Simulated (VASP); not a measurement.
# C (P-1) in VASP: a series of runs

The runs below take C through single point, with PBEsol.

Program: VASP 6.6.1. These are calculated values, not measurements. Logs are shortened: lines on timing, memory, paths and dates and some standing lists are left out, and cuts for length are marked.

## 1. The cell of the first run

The typed cell holds 10 atoms: a = 2.459 Å, b = 3.891 Å, c = 10.614 Å, α = 99.95°, β = 85.62°, γ = 108.29°.

## 2. Single point, PBEsol (the part above a cut slid along it)

File INCAR:

```
PREC     = Accurate       # precision mode
ENCUT    = 520            # plane-wave cutoff, eV
EDIFF    = 1E-7           # SCF threshold, eV
ISMEAR   = 0              # smearing method
SIGMA    = 0.05           # smearing width, eV
LREAL    = F              # projectors in reciprocal space
LASPH    = T              # aspherical terms in the spheres
NELM     = 100            # most SCF steps
ALGO     = Normal         # electronic algorithm
ISIF     = 2              # what is computed and relaxed
LWAVE    = F              # write WAVECAR
LCHARG   = F              # write CHGCAR
GGA      = PS             # functional
NBANDS   = 31             # bands
```

File KPOINTS:

```
Automatic mesh
0
Gamma
  11 7 3
```

File POSCAR:

```
C
1.0
   -2.1294220588     -1.2294315772      0.0088643343
    1.3950280734      0.0000000000     -3.6324024213
    4.2834307501     -9.0158315659      3.6087641964
C
10
Direct
    0.8110906011      0.1666290038      0.0666694635
    0.3444239344      0.3666290038      0.2666694635
   -0.1222427322      0.5666290038      0.4666694635
    0.4110906011      0.7666290038      0.6666694635
   -0.0555760656      0.9666290038      0.8666694635
    0.4555760656      0.0333709962      0.9333305365
    0.3222427322      0.2333709962      0.1333305365
    0.8555760656      0.4333709962      0.3333305365
    0.3889093989      0.6333709962      0.5333305365
   -0.0777572678      0.8333709962      0.7333305365
```

Potentials or basis: VASP PAW PBE potentials, release 64 (C).

On the command line:

```console
$ cat potpaw_PBE.64/C/POTCAR > POTCAR
$ mpirun -np 1 vasp_std > vasp.out
```

OUTCAR:

```text
PREC = Accurate
   ENCUT = 520
   EDIFF = 1E-7
   ISMEAR = 0
   LREAL = F
   LASPH = T
   NELM = 100
   ISIF = 2
   GGA = PS

 ion  position               nearest neighbor table
   1  0.811  0.167  0.067-   7 1.42   7 1.42   6 1.64
   2  0.344  0.367  0.267-   8 1.42   8 1.42   7 1.42
   3  0.878  0.567  0.467-   9 1.42   9 1.42   8 1.42
   4  0.411  0.767  0.667-  10 1.42  10 1.42   9 1.42
   5  0.944  0.967  0.867-   6 1.42   6 1.42  10 1.42
   6  0.456  0.033  0.933-   5 1.42   5 1.42   1 1.64
   7  0.322  0.233  0.133-   1 1.42   1 1.42   2 1.42
   8  0.856  0.433  0.333-   2 1.42   2 1.42   3 1.42
   9  0.389  0.633  0.533-   3 1.42   3 1.42   4 1.42
  10  0.922  0.833  0.733-   4 1.42   4 1.42   5 1.42

  LATTYP: Found a triclinic cell.
 ALAT       =     2.4588653652
 B/A-ratio  =     2.1207350769
 C/A-ratio  =     4.4095821201
 COS(alpha) =     0.0005951794
 COS(beta)  =     0.1889813627
 COS(gamma) =     0.7057259565

  Lattice vectors:

 A1 = (   2.1294220588,   1.2294315772,  -0.0088643343)
 A2 = (   3.5244501322,   1.2294315772,  -3.6412667556)
 A3 = (  -3.5490367647,  10.2452631431,   0.0147738906)

Analysis of symmetry for initial positions (statically):
=====================================================================
 Subroutine PRICEL returns:
 Original cell was already a primitive cell.

 Routine SETGRP: Setting up the symmetry group for a
 triclinic supercell.

 Subroutine GETGRP returns: Found  2 space group operations
 (whereof  1 operations were pure point group operations)
 out of a pool of  2 trial point group operations.

The static configuration has the point symmetry C_1 .
 The point group associated with its full space group is S_2 .

Analysis of symmetry for dynamics (positions and initial velocities):
=====================================================================
 Subroutine PRICEL returns:
 Original cell was already a primitive cell.

 Routine SETGRP: Setting up the symmetry group for a
 triclinic supercell.

 Subroutine GETGRP returns: Found  2 space group operations
 (whereof  1 operations were pure point group operations)
 out of a pool of  2 trial point group operations.

The dynamic configuration has the point symmetry C_1 .
 The point group associated with its full space group is S_2 .

 Subroutine INISYM returns: Found  2 space group operations
 (whereof  1 operations are pure point group operations),
 and found     1 'primitive' translations

----------------------------------------------------------------------------------------

                                     Primitive cell

  volume of cell :      94.9435

  direct lattice vectors                    reciprocal lattice vectors
    -2.129422059 -1.229431577  0.008864334    -0.344932845 -0.216902406 -0.132471832
     1.395028073  0.000000000 -3.632402421     0.045888447 -0.081338402 -0.257676386
     4.283430750 -9.015831566  3.608764196     0.047036297 -0.081338402  0.018064341

  length of vectors
     2.458865365  3.891073204 10.613961411     0.428455490  0.274078100  0.095680036

  position of ions in fractional coordinates (direct lattice)
     0.811090601  0.166629004  0.066669463
     0.344423934  0.366629004  0.266669464
     0.877757268  0.566629004  0.466669463
     0.411090601  0.766629004  0.666669463
     0.944423934  0.966629004  0.866669464
     0.455576066  0.033370996  0.933330537
     0.322242732  0.233370996  0.133330536
     0.855576066  0.433370996  0.333330537
     0.388909399  0.633370996  0.533330537
     0.922242732  0.833370996  0.733330536

  ion indices of the primitive-cell ions
   primitive index   ion index
                 1           1
                 2           2
                 3           3
                 4           4
                 5           5
                 6           6
                 7           7
                 8           8
                 9           9
                10          10

----------------------------------------------------------------------------------------

 KPOINTS: Automatic mesh

Automatic generation of k-mesh.
 Grid dimensions read from file:
 generate k-points for:   11    7    3

 Generating k-lattice:

  Cartesian coordinates                     Fractional coordinates (reciprocal lattice)
    -0.031357531 -0.019718401 -0.012042894     0.090909091  0.000000000 -0.000000000
     0.006555492 -0.011619772 -0.036810912     0.000000000  0.142857143 -0.000000000
     0.015678766 -0.027112801  0.006021447    -0.000000000  0.000000000  0.333333333

  Length of vectors
     0.038950499  0.039154014  0.031893345

  Shift w.r.t. Gamma in fractional coordinates (k-lattice)
     0.000000000  0.000000000  0.000000000

 Subroutine IBZKPT returns following result:
 ===========================================

 Found    116 irreducible k-points:

 Following reciprocal coordinates:
            Coordinates               Weight
  0.000000  0.000000  0.000000      1.000000
  0.090909  0.000000 -0.000000      2.000000
  0.181818  0.000000 -0.000000      2.000000
  0.272727  0.000000 -0.000000      2.000000
  0.363636  0.000000 -0.000000      2.000000
  0.454545  0.000000 -0.000000      2.000000
[... 16 lines left out ...]
  0.454545  0.285714 -0.000000      2.000000
 -0.454545  0.285714  0.000000      2.000000
 [... further k-points ...]
   k-points           NKPTS =    116   k-points in BZ     NKDIM =    116   number of bands    NBANDS=     31
   number of dos      NEDOS =    301   number of ions     NIONS =     10
   total plane-waves  NPLWV =  43200
   dimension x,y,z NGX =    18 NGY =   30 NGZ =   80
   dimension x,y,z NGXF=    36 NGYF=   60 NGZF=  160
   ions per type =              10
   NGX,Y,Z   is equivalent  to a cutoff of  12.17, 12.82, 12.53 a.u.
   NGXF,Y,Z  is equivalent  to a cutoff of  24.34, 25.63, 25.06 a.u.
 SYSTEM =  unknown system
   PREC   = accura    normal or accurate (medium, high low for compatibility)
   ISTART =      0    job   : 0-new  1-cont  2-samecut
   ICHARG =      2    charge: 1-file 2-atom 10-const
   ISPIN  =      1    spin polarized calculation?
   LNONCOLLINEAR =      F non collinear calculations
   LSORBIT =      F    spin-orbit coupling
   LASPH  =      T    aspherical Exc in radial PAW
   ENCUT  =  520.0 eV  38.22 Ry    6.18 a.u.   4.57  7.23 19.73*2*pi/ulx,y,z
   NELM   =    100;   NELMIN=  2; NELMDL= -5     # of ELM steps
   EDIFF  = 0.1E-06   stopping-criterion for ELM
   LREAL  =      F    real-space projection
   EDIFFG = 0.1E-05   stopping-criterion for IOM
   NSW    =      0    number of steps for IOM
   IBRION =     -1    ionic relax: 0-MD 1-quasi-New 2-CG
   NFREE  =      0    steps in history (QN), initial steepest desc. (CG)
   ISIF   =      2    stress and relaxation
   ISYM   =      2    0-nonsym 1-usesym 2-fastsym
   POTIM  = 0.5000    time-step for ionic-motion
   TEBEG  =    0.0;   TEEND  =   0.0 temperature during run
   PSTRESS=    0.0 pullay stress
   NELECT =      40.0000    total number of electrons
   NUPDOWN=      -1.0000    fix difference up-down
   EMIN   =  10.00;   EMAX   =-10.00  energy-range for DOS
   EFERMI =   0.00;   METHOD = LEGACY
   ISMEAR =     0;   SIGMA  =   0.05  broadening in eV -4-tet -1-fermi 0-gaus
   EFERMI_NEDOS =   21; number of points for ismear=-14 and -15
   IALGO  =     38    algorithm
   IMIX   =      4    mixing-type and parameters
     AMIX     =   0.40;   BMIX     =  1.00
     AMIX_MAG =   1.60;   BMIX_MAG =  1.00
  volume/ion in A,a.u.               =       9.49        64.07
  Fermi-wavevector in a.u.,A,eV,Ry     =   1.227269  2.319202 20.492948  1.506189
  Thomas-Fermi vector in A             =   2.362239
   LORBIT       =      0    0 simple, 1 ext, 2 COOP (PROOUT), +10 PAW based schemes
   GGA     = PS    functional components
   LHFCALC =     F    Hartree Fock is set to
   AEXX    =    0.0000 exact exchange contribution
   IVDW    =     0    specifies the selected vdW correction
   LEPSILON=     F    determine dielectric tensor
   LRPA    =     F    only Hartree local field effects (RPA)
 non-spin polarized calculation
 Gauss-broadening in eV      SIGMA  =   0.05
  energy-cutoff  :      520.00
  volume of cell :       94.94
 maximum number of plane-waves:      2587
   NGX =  9   NGY = 15   NGZ = 39

 number of electron      40.0000003 magnetization

 Free energy of the ion-electron system (eV)
  ---------------------------------------------------
  ext. energy  EPLUGINS =         0.00000000
  ---------------------------------------------------
  free energy    TOTEN  =       -92.89993231 eV

  energy without entropy =      -92.89947333  energy(sigma->0) =      -92.89970282

 E-fermi :   4.1057     XC(G=0): -10.0403

 val. band max:        4.0931534050   @ k =   0.3636   0.4286  -0.0000
 cond. band min:       4.1182498196   @ k =   0.3636   0.4286  -0.0000
 fundamental gap:      0.0250964146
 Fermi energy:         4.1056953123

 k-point     1 :       0.0000    0.0000    0.0000
  band No.  band energies     occupation
      1     -15.6290      2.00000
      2     -14.6634      2.00000
      3     -14.6556      2.00000
      4     -11.9273      2.00000
      5     -11.7803      2.00000
      6      -7.3634      2.00000
[... 23 lines left out ...]
     30      12.1479      0.00000
     31      12.4536      0.00000

 k-point     2 :       0.0909    0.0000   -0.0000
  band No.  band energies     occupation
      1     -15.4778      2.00000
      2     -14.5288      2.00000
      3     -14.4923      2.00000
      4     -11.7973      2.00000
      5     -11.6327      2.00000
      6      -7.2704      2.00000
[... 23 lines left out ...]
     30      12.5624      0.00000
     31      12.7490      0.00000

 k-point     3 :       0.1818    0.0000   -0.0000
  band No.  band energies     occupation
      1     -15.0262      2.00000
      2     -14.1020      2.00000
      3     -14.0296      2.00000
      4     -11.4058      2.00000
      5     -11.1972      2.00000
      6      -7.0237      2.00000
[... 23 lines left out ...]
     30      13.1488      0.00000
     31      13.1759      0.00000

 k-point     4 :       0.2727    0.0000   -0.0000
  band No.  band energies     occupation
      1     -14.2805      2.00000
      2     -13.3865      2.00000
      3     -13.2773      2.00000
      4     -10.7580      2.00000
      5     -10.4927      2.00000
      6      -7.0565      2.00000
[... 23 lines left out ...]
     30      13.1567      0.00000
     31      13.5481      0.00000

 k-point     5 :       0.3636    0.0000   -0.0000
  band No.  band energies     occupation
      1     -13.2530      2.00000
      2     -12.3956      2.00000
      3     -12.2522      2.00000
      4      -9.9213      2.00000
      5      -9.5969      2.00000
      6      -8.4201      2.00000
[... 23 lines left out ...]
     30      12.8475      0.00000
     31      13.3908      0.00000
[... 542 lines left out ...]
     30      14.0377      0.00000
     31      14.3845      0.00000

 k-point    22 :       0.3636    0.2857   -0.0000
  band No.  band energies     occupation
      1     -13.0566      2.00000
      2     -12.7422      2.00000
      3     -11.5553      2.00000
      4     -10.6871      2.00000
      5      -8.9489      2.00000
      6      -8.3205      2.00000
[... 23 lines left out ...]
     30      14.6321      0.00000
     31      14.9365      0.00000

 k-point    23 :       0.4545    0.2857   -0.0000
  band No.  band energies     occupation
      1     -11.7964      2.00000
      2     -11.5166      2.00000
      3     -10.6152      2.00000
      4     -10.3981      2.00000
      5      -9.6020      2.00000
      6      -9.4860      2.00000
[... 23 lines left out ...]
     30      14.3501      0.00000
     31      14.8572      0.00000

 k-point    24 :      -0.4545    0.2857    0.0000
  band No.  band energies     occupation
      1     -11.9767      2.00000
      2     -11.4694      2.00000
      3     -10.7558      2.00000
      4     -10.3395      2.00000
      5      -9.9431      2.00000
      6      -8.9421      2.00000
[... 23 lines left out ...]
     30      13.3477      0.00000
     31      13.8420      0.00000

 [... further k-points ...]

------------------------ aborting loop because EDIFF is reached ----------------------------------------

  FORCE on cell =-STRESS in cart. coord.  units (eV):
  Direction    XX          YY          ZZ          XY          YZ          ZX
  --------------------------------------------------------------------------------------
  -------------------------------------------------------------------------------------
  Total       11.2768023     -8.9446087     -0.0857661    -11.3893321      0.0369229     -0.0649921
  in kB      190.2967421   -150.9408289     -1.4473075   -192.1956899      0.6230771     -1.0967451
  external PRESSURE =      12.6362019 kB  Pullay stress =       0.0000000 kB

 VOLUME and BASIS-vectors are now :
 -----------------------------------------------------------------------------
  energy-cutoff  :      520.00
  volume of cell :       94.94
      direct lattice vectors                 reciprocal lattice vectors
    -2.129422059 -1.229431577  0.008864334    -0.344932845 -0.216902406 -0.132471832
     1.395028073  0.000000000 -3.632402421     0.045888447 -0.081338402 -0.257676386
     4.283430750 -9.015831566  3.608764196     0.047036297 -0.081338402  0.018064341

 POSITION                                       TOTAL-FORCE (eV/Angst)
 -----------------------------------------------------------------------------------
     -1.20913     -1.59826     -0.35748         6.711058      3.553931     -0.030764
      0.92029     -2.82769     -0.36634         0.899906     -0.000953     -0.001707
      0.92029     -5.28656     -0.36634         0.112088     -0.041850      0.001214
      3.04972     -6.51599     -0.37521         0.079829     -0.056614      0.002022
      3.04972     -8.97485     -0.37521        -0.051605      0.936715      0.003071
      3.07430     -8.97485      3.25099        -6.711058     -3.553931      0.030764
      0.21048     -1.59826     -0.36368         0.051605     -0.936715     -0.003071
      0.21048     -4.05712     -0.36368        -0.079829      0.056614     -0.002022
      2.33990     -5.28656     -0.37255        -0.112088      0.041850     -0.001214
      2.33990     -7.74542     -0.37255        -0.899906      0.000953      0.001707
 -----------------------------------------------------------------------------------
    total drift:                               -0.000000     -0.000001     -0.000000

  FREE ENERGIE OF THE ION-ELECTRON SYSTEM (eV)
  ---------------------------------------------------
  free  energy   TOTEN  =       -92.8999323093 eV

  energy  without entropy=      -92.8994733292  energy(sigma->0) =      -92.89970282
```

Wall time 2.7 min (1 thread of Intel Xeon 6975P-C (Granite Rapids), shared host); peak memory 0.33 GiB.

Results:

* Free energy: -92.8999 eV
* Pressure: 1.3 GPa
* Largest force: 7.594 eV/Å

Forces in eV/Å, atoms in the order of the input:
```
C    6.711  3.554 -0.031
C    0.900 -0.001 -0.002
C    0.112 -0.042  0.001
C    0.080 -0.057  0.002
C   -0.052  0.937  0.003
C   -6.711 -3.554  0.031
C    0.052 -0.937 -0.003
C   -0.080  0.057 -0.002
C   -0.112  0.042 -0.001
C   -0.900  0.001  0.002
```

Stress tensor (GPa, compression positive):
```
 19.03 -19.22  -0.11
-19.22 -15.09   0.06
 -0.11   0.06  -0.14
```

Caveat: the cell differs from its parent crystal (the part above a cut slid along it); the stress differs along the axes, from -15 to 19 GPa; this functional lacks dispersion, which binds layers or chains, so the pressure and a relaxed spacing across them are unreliable; the PAW data sets were made with another functional, which shifts forces and pressure a little.

## 3. Single point, PBEsol (the part above a cut slid along it)

File INCAR:

```
SYSTEM = C
  PREC = Accurate
  ENCUT = 520
  EDIFF = 1E-6
  ISMEAR = 0
  SIGMA = 0.05
  LREAL = .False.
  LASPH = .True.
  NELM = 80
  ALGO = Normal
  ISIF = 2
  LWAVE = .False.
  LCHARG = .False.
  GGA = PS
  NBANDS = 31
```

File KPOINTS:

```
regular mesh
0
Gamma
  11 7 3
  0 0 0
```

File POSCAR:

```
C
1.0
   -2.1294220588     -1.2294315772      0.0088643343
    1.3950280734      0.0000000000     -3.6324024213
    3.5736233971     -9.4256420917      3.6117189745
C
10
Direct
    0.7888674466      0.1666290038      0.0666694635
    0.2555341133      0.3666290038      0.2666694635
   -0.2777992201      0.5666290038      0.4666694635
    0.1888674466      0.7666290038      0.6666694635
   -0.3444658867      0.9666290038      0.8666694635
    0.1444658867      0.0333709962      0.9333305365
    0.2777992201      0.2333709962      0.1333305365
    0.7444658867      0.4333709962      0.3333305365
    0.2111325534      0.6333709962      0.5333305365
   -0.3222007799      0.8333709962      0.7333305365
```

Potentials or basis: VASP PAW PBE potentials, release 64 (C).

On the command line:

```console
$ cat potpaw_PBE.64/C/POTCAR > POTCAR
$ mpirun -np 1 vasp_std > vasp.out
```

Run time: 2.5 min. Hardware: 1 thread of Intel Xeon 6975P-C (Granite Rapids), shared host; peak memory 0.32 GiB.

It converged, with:

* Free energy: -92.9001 eV
* Pressure: 1.3 GPa
* Largest force: 7.597 eV/Å

Forces on the atoms (eV/Å):
```
C   -6.432 -4.042  0.024
C   -0.451 -0.790  0.004
C   -0.022 -0.128  0.002
C    0.007 -0.108  0.002
C   -0.787  0.503  0.006
C    6.432  4.042 -0.024
C    0.787 -0.503 -0.006
C   -0.007  0.108 -0.002
C    0.022  0.128 -0.002
C    0.451  0.790 -0.004
```

Stress tensor (GPa, compression positive):
```
-23.18   5.08   0.12
  5.08  27.12  -0.01
  0.12  -0.01  -0.15
```

Caveat: the cell differs from its parent crystal (the part above a cut slid along it); the stress differs along the axes, from -23 to 27 GPa; this functional lacks dispersion, which binds layers or chains, so the pressure and a relaxed spacing across them are unreliable; the PAW data sets were made with another functional, which shifts forces and pressure a little.
